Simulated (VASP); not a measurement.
Crystal: SiC.

```xyz
2
Lattice="0.0000 2.1897 2.1897 2.1897 0.0000 2.1897 2.1897 2.1897 0.0000" Properties=species:S:1:pos:R:3 pbc="T T T"
Si    1.0948    1.0948    1.0948
C     0.0000    0.0000    0.0000
```

```yaml
Program: VASP 6.6.1
Task: relaxation of cell and atoms
Functional: r2SCAN
Potentials_or_basis: VASP PAW PBE potentials, release 64 (Si, C)
Cutoff: 660 eV
k_mesh: 10 × 10 × 10
Occupations: gaussian, width 0.02 eV
Spin: no spin polarisation
```

At the start: pressure -3.9 GPa; volume 10.50 Å³/atom.

Where does the relaxation end?

Over 3 steps the energy falls by 2.2 meV/atom and the volume is 10.32 Å³/atom (-1.7 %); space group F-43m (No. 216, to 0.1 Å) before and after.

Step by step:
```tsv
step	energy change (eV)	largest force (eV/Å)	pressure (GPa)	volume (Å³)
1	0.0000	0.0000	-3.86	21.00
2	0.0011	0.0000	4.57	20.24
3	-0.0045	0.0000	-0.01	20.63
```

Final structure:
```cif
data_structure
_symmetry_space_group_name_H-M 'P 1'
_symmetry_Int_Tables_number 1
_cell_length_a 3.0786
_cell_length_b 3.0786
_cell_length_c 3.0786
_cell_angle_alpha 60.000
_cell_angle_beta 60.000
_cell_angle_gamma 60.000
_cell_volume 20.63
loop_
_atom_site_label
_atom_site_type_symbol
_atom_site_fract_x
_atom_site_fract_y
_atom_site_fract_z
_atom_site_occupancy
Si1 Si 0.25000 0.25000 0.25000 1
C1 C 0.00000 0.00000 0.00000 1
```

Caveat: the PAW data sets were made with another functional, which shifts forces and pressure a little.

Cost: the r2SCAN cell relaxation behind this (2 atoms in its input) took 4.2 min (wall time) on one MPI rank of Intel Xeon (Emerald Rapids). Launch command: `mpirun -np 1 vasp_std > vasp.out`. The host was shared with other jobs.
